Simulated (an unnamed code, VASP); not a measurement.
# Two plane-wave programs on Fe

File INCAR:

```
SYSTEM = Fe
  PREC = Accurate
  ENCUT = 520
  EDIFF = 1E-8
  ISMEAR = -1
  SIGMA = 0.05
  LREAL = .False.
  LASPH = .True.
  NELM = 200
  ALGO = Normal
  ISIF = 2
  LWAVE = .False.
  LCHARG = .False.
  ISPIN = 2
  MAGMOM = 3
  LORBIT = 11
  LMAXMIX = 4
  LEFG = .True.
  NBANDS = 14
  GGA_COMPAT = .False.
```

File KPOINTS:

```
regular mesh
0
Gamma
  16 16 16
  0 0 0
```

POSCAR

```
Fe
1.0
   -0.0586026728      1.9122631132      1.9359790669
    1.4689631325     -0.0519531731      1.9426285666
    1.4693136145      1.9192630950     -0.0516026910
Fe
1
Direct
    0.0000000000      0.0000000000      0.0000000000
```

Input for the unnamed code:

```yaml
crystal:
  lattice:
    - [-0.0586026728, 1.9122631132, 1.9359790669]
    - [1.4689631325, -0.0519531731, 1.9426285666]
    - [1.4693136145, 1.919263095, -0.051602691]
  atoms:
    - { symbol: Fe, position: [0.0, 0.0, 0.0], spin: 3.0 }
magnetization:
  spin_polarized: true
kpoints:
  mp_grid: { grid: [16, 16, 16] }
scf:
  occupations: { method: fermi_dirac, width: 0.05 }
hamiltonian:
  xc: lda
  pseudopotentials: { kind: paw }
output:
  forces: true
  stress: true
  eigenvalues: true
  efg: { contact_densities: true }
```

Change from the starting cell: equal xy, yz and zx shear strains of -3 %, PAW files.

Alike in both runs: task electric field gradients; functional LDA; k mesh 16 × 16 × 16; occupations fermi-dirac, width 0.05 eV; collinear spin.

```csv
,VASP,unnamed code
version,VASP 6.6.1,unnamed code
potentials or method,"VASP PAW LDA potentials, release 64 (Fe)","PAW with the unnamed code's default frozen-core files, scalar-relativistic"
plane-wave cutoff (eV),520,420
valence electrons in the cell,8,16
```

|  | VASP | unnamed code | unnamed code less VASP |
| --- | --- | --- | --- |
| pressure (GPa) | -18.4 | -17.5 | +0.88 |
| traceless stress, the component that is largest in VASP (GPa) | -5.50 | -5.32 | +0.180 |
| net moment per atom (μB) | 2.14 | 2.18 | +0.040 |
| size of the moment on the site where the two differ most (μB) | 2.11 | 2.18 | +0.071 |
| size of Vzz on the site where it differs most (V/Å²) | 8.8 | 8.1 | -0.79 |

LDA's correlation is that of Perdew and Zunger in VASP and of Perdew and Wang (1992) in the unnamed code. Site moments also hang on the region over which each program counts them. VASP's potentials hold 8 valence electrons a cell and the unnamed code's 16, so a difference there can come from the potentials and not from the codes.

Time and hardware:

|  | unnamed code | VASP |
| --- | --- | --- |
| wall time | 68 s | not given |
| run on | 1 thread | 1 core |
| processor | Arm Neoverse V1 | virtual AMD Turin |
| launch command | `dft run input.yaml --threads 1 --pin off --max-ram 3072MiB --backend cpu --events-out ev --progress --plain --runs-dir out` | `mpirun -np 1 vasp_std > vasp.out` |

Each run was timed once on a shared host, so it is rough. A time includes anything else that the run computed. The unnamed code was a development build. These times show the scale of the cost.
